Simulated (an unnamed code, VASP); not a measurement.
## Two plane-wave programs on Ba

```
Ba
1.0
    -2.46250    2.46250    2.46250
     2.46250   -2.46250    2.46250
     2.46250    2.46250   -2.46250
Ba
1
Cartesian
  0.0000 0.0000 0.0000
```

Change from the starting cell: strain -0.015 along x and y, -0.015 along z, atoms carried along.

Alike in both runs: task single point; functional PBE; k mesh 14 × 14 × 14; occupations gaussian, width 0.15 eV; no spin polarisation.

|  | VASP | unnamed code |
| --- | --- | --- |
| version | VASP 6.6.1 | unnamed code |
| potentials or method | VASP PAW PBE potentials, release 64 (Ba_sv) | scalar-relativistic, plane waves, PAW |
| plane-wave cutoff (eV) | 520 | 420 |
| valence electrons in the cell | 10 | 10 |

The unnamed code gave:

```
gap on the k mesh at the Fermi level (eV) : none
pressure (GPa)                            : 0.5
```

Task: Which values does VASP return?

Result: gap on the k mesh at the Fermi level (eV): none; pressure (GPa): 0.6.

A gap of «none» marks a metal or a gap that the smearing closes.

Spin-orbit coupling is off throughout.

How long it took:

- unnamed code: 2.8 s of wall time on 1 thread of a virtual AMD Turin (Zen 5), started by `dft run input.yaml --threads 1 --pin off --max-ram 2560MiB --backend cpu --events-out ev --progress --plain --runs-dir out`.

Each run was timed once on a shared host, so it is rough. A run may also have computed things that aren't shown. The unnamed code was a development build.
